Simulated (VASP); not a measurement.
Input of a VASP 6.6.1 run:

Contents of INCAR:

```
PREC = Accurate ; ENCUT = 520
EDIFF = 1E-6 ; ISMEAR = 0
SIGMA = 0.1 ; LREAL = F
LASPH = T ; NELM = 80
ALGO = Normal ; ISIF = 2
LWAVE = F ; LCHARG = T
GGA = PE ; LELF = T
LVHAR = T ; NBANDS = 12
```

File KPOINTS:

```
regular mesh
0
Gamma
  20 20 20
```

POSCAR

```
Cr
1.0
   -1.4380140894      1.4380140894      1.4380140894
    1.4380140894     -1.4380140894      1.4380140894
    1.4380140894      1.4380140894     -1.4380140894
Cr
1
Direct
    0.0000000000      0.0000000000      0.0000000000
```

Potentials or basis: VASP PAW PBE potentials, release 64 (Cr_pv).

Launch:

```bash
$ cat potpaw_PBE.64/Cr_pv/POTCAR > POTCAR
$ mpirun -np 1 vasp_std > vasp.out
```

**Question.** What does it give for the band gap on the k mesh?

**Answer.** Zero (band 6 reaches 12.90 eV, above the bottom of band 7 at 9.68 eV).

**Question.** Estimate the pressure.

**Answer.** -7.6 GPa.

Caveat: the run has no spin polarisation. Spin polarisation is off, so any magnetic state and its effect on volume and gap are missing.

Cost: the PBE single point behind this took 21 s of wall time on one MPI rank of Intel Xeon 6975P-C. The host was shared, so the time is rough.
